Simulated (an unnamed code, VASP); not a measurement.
# One calculation of Ag, two programs

```
Ag
1.0
     2.81280    0.00000    0.00000
    -1.40640    2.43595    0.00000
     0.00000    0.00000    4.40680
Ag
2
Direct
  0.33333 0.66667 0.25000
  0.66667 0.33333 0.75000
```

Change from the starting cell: strain -0.040 along x and y, -0.080 along z, atoms carried along.

Alike in both runs: task single point; functional r2SCAN; k mesh 18 × 18 × 10; occupations gaussian, width 0.15 eV; no spin polarisation.

|  | VASP | unnamed code |
| --- | --- | --- |
| version | VASP 6.6.1 | unnamed code |
| potentials or method | VASP PAW PBE potentials, release 64 (Ag) | scalar-relativistic, plane waves, PAW |
| plane-wave cutoff (eV) | 520 | 500 |
| valence electrons in the cell | 22 | 38 |

|  | VASP | unnamed code | unnamed code less VASP |
| --- | --- | --- | --- |
| gap on the k mesh at the Fermi level (eV) | none | none | - |
| pressure (GPa) | 21.7 | 21.3 | -0.47 |
| traceless stress, the component that is largest in VASP (GPa) | 5.09 | 4.99 | -0.095 |

VASP's potentials were made for PBE, not for r2SCAN. A gap of «none» marks a metal or a gap that the smearing closes. VASP's potentials hold 22 valence electrons a cell and the unnamed code's 38, so a difference there can come from the potentials and not from the codes.

Time and hardware:

|  | VASP | unnamed code |
| --- | --- | --- |
| wall time | not given | 23 s |
| run on | 1 core | 1 thread |
| processor | Intel Xeon 8259CL | Arm Neoverse V1 |
| launch command | `mpirun -np 1 vasp_std > vasp.out` | `dft run input.yaml --threads 1 --pin off --max-ram 2560MiB --backend cpu --events-out ev --progress --plain --runs-dir out` |

Each time is that of a single run on a host shared with other jobs, which can slow it. A time includes anything else that the run computed. The unnamed code was a development build.
